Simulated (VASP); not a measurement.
Wanted: the native input for a VASP 6.6.1 run.

```
Task                   : single point
Functional             : PBE
Dispersion             : D3(BJ)
Potentials or basis    : VASP PAW PBE potentials, release 64 (C)
Cutoff                 : 520 eV
k mesh                 : 18 × 18 × 18
Occupations            : gaussian, width 0.03 eV
Spin                   : no spin polarisation
Dipole correction      : no
Further INCAR settings : ALGO = Normal; EDIFF = 1e-06; NBANDS = 11
```

The structure of C lies in POSCAR:

```
C
1.0
    0.0000000000      2.0348857241      3.5486443442
    1.2874795239      0.0000000000      3.5486443442
    1.2874795239      2.0348857241      0.0000000000
C
2
Direct
    0.1666966007      0.8333033993      0.1666966007
    0.8333033993      0.1666966007      0.8333033993
```

The input as run:

INCAR

```
PREC     = Accurate       # precision mode
ENCUT    = 520            # plane-wave cutoff, eV
EDIFF    = 1E-6           # SCF threshold, eV
ISMEAR   = 0              # smearing method
SIGMA    = 0.03           # smearing width, eV
LREAL    = False          # projectors in reciprocal space
LASPH    = True           # aspherical terms in the spheres
NELM     = 60             # most SCF steps
ALGO     = Normal         # electronic algorithm
ISIF     = 2              # what is computed and relaxed
LWAVE    = False          # write WAVECAR
LCHARG   = False          # write CHGCAR
GGA      = PE             # functional
IVDW     = 12             # dispersion correction
NBANDS   = 11             # bands
```

KPOINTS

```
regular mesh
0
Gamma
  18 18 18
```

Potentials or basis: VASP PAW PBE potentials, release 64 (C).

Launch:

```bash
$ cat potpaw_PBE.64/C/POTCAR > POTCAR
$ mpirun -np 1 vasp_std > vasp.out
```

It gave:

```yaml
Pressure: 4.2 GPa
Largest_force: 1.354 eV/Å
Dispersion_energy_per_atom: -0.145 eV
```

Caveat: the stress differs along the axes, from -33 to 47 GPa; forces of over 1 eV/Å act on the atoms, so gaps and moduli don't describe the material at rest.

It took 3.2 min on 1 thread of Intel(R) Xeon(R) Platinum 8259CL CPU @ 2.50GHz (Skylake/Cascade Lake), with other jobs on the host, peak memory 0.26 GiB.
